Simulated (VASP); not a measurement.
A run of VASP 6.6.1 is set up as follows.

The input INCAR:

```
PREC     = Accurate       # precision mode
ENCUT    = 500            # plane-wave cutoff, eV
EDIFF    = 1E-6           # SCF threshold, eV
ISMEAR   = 0              # smearing method
SIGMA    = 0.1            # smearing width, eV
LREAL    = F              # projectors in reciprocal space
LASPH    = T              # aspherical terms in the spheres
NELM     = 120            # most SCF steps
ALGO     = Normal         # electronic algorithm
ISIF     = 2              # what is computed and relaxed
LWAVE    = F              # write WAVECAR
LCHARG   = F              # write CHGCAR
GGA      = PE             # functional
NBANDS   = 21             # bands
GGA_COMPAT= F
```

File KPOINTS:

```
Automatic mesh
0
Gamma
  18 18 18
```

The input POSCAR:

```
GeW
1.0
    3.1347171832      0.0000000000      0.0000000000
    0.0000000000      3.1347171832      0.0000000000
    0.0000000000      0.0000000000      3.1347171832
Ge W
1 1
Direct
    0.0000000000      0.0000000000      0.0000000000
    0.5000000000      0.5000000000      0.5000000000
```

Potentials or basis: VASP PAW PBE potentials, release 64 (Ge_d, W_sv).

The run is started by

```console
$ cat potpaw_PBE.64/Ge_d/POTCAR potpaw_PBE.64/W_sv/POTCAR > POTCAR
$ mpirun -np 1 vasp_std > vasp.out
```

Question: What does it give for the band gap on the k mesh?

Answer: Zero (bands 14 and 15 overlap by 4.24 eV).

Question: Predict the pressure.

Answer: 0.3 GPa.

Caveat: spin-orbit coupling is left out, which moves the levels of the heavy elements.

Timing: the PBE single point behind this (2 atoms in its input) took 84 s (wall time) on one MPI rank of Intel Xeon 8481C. The host was shared, so the time is rough.
